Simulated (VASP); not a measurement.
A run of VASP 6.6.1 is set up as follows.

Contents of INCAR:

```
SYSTEM = GeB2C2
  ALGO = Normal
  EDIFF = 1E-6
  ENCUT = 600
  GGA = PE
  GGA_COMPAT = .FALSE.
  ISIF = 2
  ISMEAR = 0
  LASPH = .TRUE.
  LCHARG = .TRUE.
  LELF = .TRUE.
  LREAL = .FALSE.
  LVHAR = .TRUE.
  LWAVE = .FALSE.
  NBANDS = 22
  NELM = 120
  PREC = Accurate
  SIGMA = 0.2
```

Contents of KPOINTS:

```
k-points
0
G
  4 4 4
  0 0 0
```

Contents of POSCAR:

```
GeB2C2
1.0
    3.3278319113      0.0000000000      0.0000000000
    0.0000000000      3.3278319113      0.0000000000
    0.0000000000      0.0000000000      4.4695678914
Ge B C
1 2 2
Direct
    0.5000000000      0.5000000000      0.5000000000
    0.0000000000      0.0000000000      0.1721196175
    0.0000000000      0.0000000000      0.8278803825
    0.0000000000      0.0000000000      0.5000000000
    0.5000000000      0.5000000000      0.0000000000
```

Potentials or basis: VASP PAW PBE potentials, release 64 (Ge_d, B, C).

Command:

```bash
$ cat potpaw_PBE.64/Ge_d/POTCAR potpaw_PBE.64/B/POTCAR potpaw_PBE.64/C/POTCAR > POTCAR
$ mpirun -np 1 vasp_std > vasp.out
```

Problem. Estimate the band gap on the k mesh.

Solution. Zero (bands 14 and 15 overlap by 2.81 eV).

Problem. Predict the largest force.

Solution. 0.004 eV/Å.

Problem. What does it give for the pressure?

Solution. -0.3 GPa.

Forces in eV/Å, atoms in the order of the input:
```
Ge   0.000  0.000  0.000
B    0.000  0.000 -0.004
B    0.000  0.000  0.004
C    0.000  0.000  0.000
C    0.000  0.000  0.000
```

Caveat: the k points lie up to 0.47 Å⁻¹ apart, too coarse for converged energies and pressures of a metal.

Time and hardware: the PBE single point behind this (5 atoms in its input) took 16 s on one MPI rank of Intel Xeon (Emerald Rapids). The host was shared with other jobs, which can slow a run.
